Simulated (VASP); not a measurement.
Li3ClO: single point with PBE

System: Li3ClO.

```
CELL_PARAMETERS angstrom
6.15208 -0.04482 0.05525
-0.04482 6.44753 0.02859
0.05525 0.02859 6.39510
ATOMIC_POSITIONS crystal
Li 0.84813 0.63152 0.84901
Li 0.68882 0.73057 0.51758
Li 0.54760 0.39359 0.52211
Li 0.24251 0.33891 0.13293
Li 0.87047 0.60804 0.13921
Li 0.59399 0.77762 0.04335
Li 0.05188 0.23158 0.68006
Li 0.08578 0.80173 0.68278
Li 0.57828 0.36092 0.06153
Li 0.84740 0.13172 0.33499
Li 0.67615 0.11731 0.93771
Li 0.38858 0.92364 0.31179
Cl 0.00565 0.94524 0.13149
Cl 0.34156 0.57223 0.88895
Cl 0.05432 0.47108 0.42323
Cl 0.34681 0.06966 0.61413
O 0.61114 0.62713 0.27730
O 0.48193 0.16470 0.21621
O 0.84771 0.40086 0.88018
O 0.82618 0.93183 0.65996
```

```json
{
  "Program": "VASP 6.6.1",
  "Task": "single point",
  "Functional": "PBE",
  "Potentials or basis": "VASP PAW PBE potentials, release 64 (Li_sv, Cl, O)",
  "Cutoff": "650 eV",
  "k mesh": "1 × 1 × 1",
  "Occupations": "fermi-dirac, width 0.2232 eV",
  "Spin": "no spin polarisation",
  "Dipole correction": "no",
  "Further INCAR settings": "ALGO = Normal; EDIFF = 1e-06; NBANDS = 60; ISYM = 0"
}
```

- Pressure: 4.5 GPa
- Largest force: 4.549 eV/Å

Forces in eV/Å, atoms in the order of the input:
```
Li   0.002  3.766 -2.379
Li   0.300  1.015 -0.172
Li  -0.397 -0.408 -0.892
Li  -0.301 -0.775  0.650
Li   0.729 -1.186  1.953
Li  -1.094  0.486  0.363
Li  -1.292  0.023  1.135
Li   0.740  0.767 -0.536
Li   1.018  2.395  0.427
Li  -1.363  0.333  1.288
Li   1.116 -0.305 -1.305
Li  -0.124 -0.396 -0.077
Cl   0.895 -0.902 -1.262
Cl  -0.248  0.790 -1.025
Cl   0.244 -0.127 -0.197
Cl  -0.029 -0.186  1.372
O   -0.531  0.225 -0.070
O    1.415 -0.230 -1.700
O   -1.000 -4.226  1.354
O   -0.078 -1.059  1.072
```

Stress tensor (GPa, compression positive):
```
 5.55 -0.98 -0.68
-0.98  4.20 -1.30
-0.68 -1.30  3.81
```

Levels at points of the mesh, in eV from the Fermi level:
| k point | band 40 | band 41 | band 42 | band 43 | band 44 | band 45 | band 46 | band 47 | band 48 | band 49 |
| --- | --- | --- | --- | --- | --- | --- | --- | --- | --- | --- |
| (0.00, 0.00, 0.00) | -2.20 | -2.03 | -1.88 | -1.75 | -1.72 | 1.48 | 2.89 | 3.13 | 3.81 | 4.07 |

Run time: 54 s on 1 thread of Intel Xeon 8481C (shared host), peak memory 0.38 GiB.

Caveat: the k points lie up to 1.02 Å⁻¹ apart, too coarse for converged energies, forces and pressures; the atoms stand as in a frame of molecular dynamics.
